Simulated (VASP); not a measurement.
## InSb: single point with PBE+D3(BJ)

The system is InSb, a slab with vacuum.

```
CELL_PARAMETERS angstrom
4.64532 0.00000 0.00000
-2.32266 4.02297 0.00000
0.00000 0.00000 19.04911
ATOMIC_POSITIONS crystal
In 0.33333 0.66667 0.27689
In 0.44444 0.88889 0.54854
Sb 0.66667 0.33333 0.23623
Sb 0.77778 0.55556 0.50787
```

This cell differs from its parent crystal: layers slid over each other.

```
Program             : VASP 6.6.1
Task                : single point
Functional          : PBE
Dispersion          : D3(BJ)
Potentials or basis : VASP PAW PBE potentials, release 64 (In_d, Sb)
Cutoff              : 400 eV
k mesh              : 6 × 6 × 1
Occupations         : gaussian, width 0.05 eV
Spin                : no spin polarisation
```

```yaml
Largest_force: 0.107 eV/Å
Band_gap_on_the_k_mesh: 0.15 eV
Dispersion_energy_per_atom: -0.179 eV
```

Forces in eV/Å, atoms in the order of the input:
```
In   0.000  0.004  0.095
In   0.000 -0.006  0.005
Sb   0.000 -0.020  0.005
Sb   0.000  0.022 -0.105
```

Levels at points of the mesh, in eV from the valence-band top:
```
           k point  band 14  band 15  band 16  band 17  band 18  band 19  band 20  band 21  band 22  band 23
(0.00, 0.00, 0.00)    -2.26    -0.60    -0.60     0.00     0.00     0.15     0.74     2.19     3.35     3.52
(0.50, 0.00, 0.00)    -4.98    -1.76    -1.21    -1.15    -0.47     0.59     1.32     1.75     2.35     4.61
(0.00, 0.50, 0.00)    -4.99    -1.76    -1.19    -1.16    -0.50     0.71     1.22     1.78     2.36     4.72
```

Wall time 2.3 min on 1 thread of Intel Xeon 8481C (shared host), peak memory 0.36 GiB.

Caveat: the cell differs from its parent crystal (layers slid over each other); semilocal functionals underestimate gaps, and a narrow one can read as zero; spin-orbit coupling is left out, which moves the levels of the heavy elements.
